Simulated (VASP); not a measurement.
Input of a VASP 6.6.1 run:

POSCAR

```
BN
1.0
    0.0000000000      1.8130010000      1.8130010000
    1.8130010000      0.0000000000      1.8130010000
    1.8130010000      1.8130010000      0.0000000000
B N
1 1
Direct
    0.0000000000      0.0000000000      0.0000000000
    0.7738837542      0.7420387486      0.7420387486
```

Contents of INCAR.step1:

```
PREC = Accurate
ENCUT = 1460
ISMEAR = 0
SIGMA = 0.05
LREAL = F
LASPH = T
NELM = 120
NBANDS = 11
GGA = PE
ALGO = Normal
EDIFF = 1E-5
LWAVE = T
LCHARG = F
GGA_COMPAT = F
```

Contents of INCAR.step2:

```
PREC = Accurate
ENCUT = 1460
EDIFF = 1E-6
ISMEAR = 0
SIGMA = 0.05
LREAL = F
LASPH = T
NELM = 120
ALGO = Normal
ISIF = 2
LWAVE = F
LCHARG = F
METAGGA = R2SCAN
LMIXTAU = T
NBANDS = 11
ISTART = 1
GGA_COMPAT = F
```

KPOINTS

```
Automatic mesh
0
Gamma
  12 12 12
```

Potentials or basis: VASP PAW PBE potentials, release 64 (B_h, N_h).

Command:

```console
$ cat potpaw_PBE.64/B_h/POTCAR potpaw_PBE.64/N_h/POTCAR > POTCAR
$ cp INCAR.step1 INCAR
$ mpirun -np 1 vasp_std > vasp.out
$ cp INCAR.step2 INCAR
$ mpirun -np 1 vasp_std > vasp.out
```

Problem. What does it give for the largest force?

Solution. 1.049 eV/Å.

Problem. Estimate the band gap on the k mesh.

Solution. 4.46 eV (least direct gap 8.65 eV).

Problem. Predict the pressure.

Solution. -4.9 GPa.

Forces in eV/Å, atoms in the order of the input:
```
B   -0.606  0.606  0.606
N    0.606 -0.606 -0.606
```

Caveat: the cell differs from its parent crystal (all N atoms moved -0.050 Å, as atom 2 towards its neighbour atom 1 (B) at 1.570 Å); the cell stands under tension; the PAW data sets were made with another functional, which shifts forces and pressure a little. A k mesh can miss the band edges.

Cost: the r2SCAN single point behind this (2 atoms in its input) took 4.5 min (wall time) on one MPI rank of AMD EPYC 7R43 (Zen 3). The host was shared with other jobs, which can slow a run.
